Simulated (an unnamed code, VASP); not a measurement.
# One calculation of Be3CdS2, two programs

Contents of INCAR:

```
SYSTEM = Be3CdS2
  PREC = Accurate
  ENCUT = 600
  EDIFF = 1E-6
  ISMEAR = 0
  SIGMA = 0.1
  LREAL = .False.
  LASPH = .True.
  NELM = 120
  ALGO = Normal
  ISIF = 2
  LWAVE = .False.
  LCHARG = .False.
  GGA = PE
  NBANDS = 42
  GGA_COMPAT = .False.
```

The input KPOINTS:

```
regular mesh
0
Gamma
  4 2 6
  0 0 0
```

Contents of POSCAR:

```
Be3CdS2
1.0
    5.2300885107      0.0000000000      0.0000000000
    0.0000000000     10.7383615830      0.0000000000
    0.0000000000      0.0000000000      3.4456824121
Be Cd S
6 2 4
Direct
    0.1729322969      0.3238995971      0.7600184085
    0.8270677031      0.6761004029      0.7600184085
    0.5000000000      0.0000000000      0.9788100587
    0.0000000000      0.5000000000      0.0211899413
    0.6729322969      0.1761004029      0.2399815915
    0.3270677031      0.8238995971      0.2399815915
    0.0000000000      0.0000000000      0.1981010560
    0.5000000000      0.5000000000      0.8018989440
    0.4466363396      0.1816088656      0.7423218134
    0.0533636604      0.6816088656      0.2576781866
    0.9466363396      0.3183911344      0.2576781866
    0.5533636604      0.8183911344      0.7423218134
```

Input for the unnamed code:

```yaml
crystal:
  lattice:
    - [5.2300885107, 0.0, 0.0]
    - [0.0, 10.738361583, 0.0]
    - [0.0, 0.0, 3.4456824121]
  atoms:
    - { symbol: Be, position: [0.1729322969, 0.3238995971, 0.7600184085] }
    - { symbol: Be, position: [0.8270677031, 0.6761004029, 0.7600184085] }
    - { symbol: Be, position: [0.5, 0.0, 0.9788100587] }
    - { symbol: Be, position: [0.0, 0.5, 0.0211899413] }
    - { symbol: Be, position: [0.6729322969, 0.1761004029, 0.2399815915] }
    - { symbol: Be, position: [0.3270677031, 0.8238995971, 0.2399815915] }
    - { symbol: Cd, position: [0.0, 0.0, 0.198101056] }
    - { symbol: Cd, position: [0.5, 0.5, 0.801898944] }
    - { symbol: S, position: [0.4466363396, 0.1816088656, 0.7423218134] }
    - { symbol: S, position: [0.0533636604, 0.6816088656, 0.2576781866] }
    - { symbol: S, position: [0.9466363396, 0.3183911344, 0.2576781866] }
    - { symbol: S, position: [0.5533636604, 0.8183911344, 0.7423218134] }
basis:
  ecutwfc: 420
kpoints:
  mp_grid: { grid: [4, 2, 6] }
hamiltonian:
  xc: pbe
scf:
  occupations: { method: gaussian, width: 0.1 }
  lower_state_search: "off"
output:
  forces: true
  stress: true
  eigenvalues: true
```

Change from the starting cell: the structure that the rattled cell fell into.

Alike in both runs: task single point; functional PBE; k mesh 4 × 2 × 6; occupations gaussian, width 0.1 eV; no spin polarisation.

|  | VASP | unnamed code |
| --- | --- | --- |
| version | VASP 6.6.1 | unnamed code |
| potentials or method | VASP PAW PBE potentials, release 64 (Be, Cd, S) | scalar-relativistic, plane waves, PAW |
| plane-wave cutoff (eV) | 600 | 420 |
| valence electrons in the cell | 60 | 76 |

|  | VASP | unnamed code | unnamed code less VASP |
| --- | --- | --- | --- |
| gap on the k mesh at the Fermi level (eV) | 0.44 | 0.44 | +0.002 |
| least direct gap on the mesh (eV) | 0.56 | 0.57 | +0.004 |
| pressure (GPa) | 0.1 | 0.0 | -0.06 |
| rms of the force components (eV/Å) | 0.005 | 0.004 | -0.0005 |

Atom by atom the forces differ by 0.002 eV/Å (rms over components). VASP's potentials hold 60 valence electrons a cell and the unnamed code's 76, so a difference there can come from the potentials and not from the codes.

Time and hardware:

|  | unnamed code | VASP |
| --- | --- | --- |
| wall time | 14 s | not given |
| run on | 1 thread | 1 core |
| processor | Intel Xeon at 2.7 GHz | AMD EPYC 9755 |
| launch command | `dft run input.yaml --threads 1 --pin off --max-ram 2560MiB --backend cpu --events-out ev --progress --plain --runs-dir out` | `mpirun -np 1 vasp_std > vasp.out` |

Each run was timed once on a host shared with other jobs, which can slow it. A time includes anything else that the run computed. The unnamed code was a development build. These times show the scale of the cost.
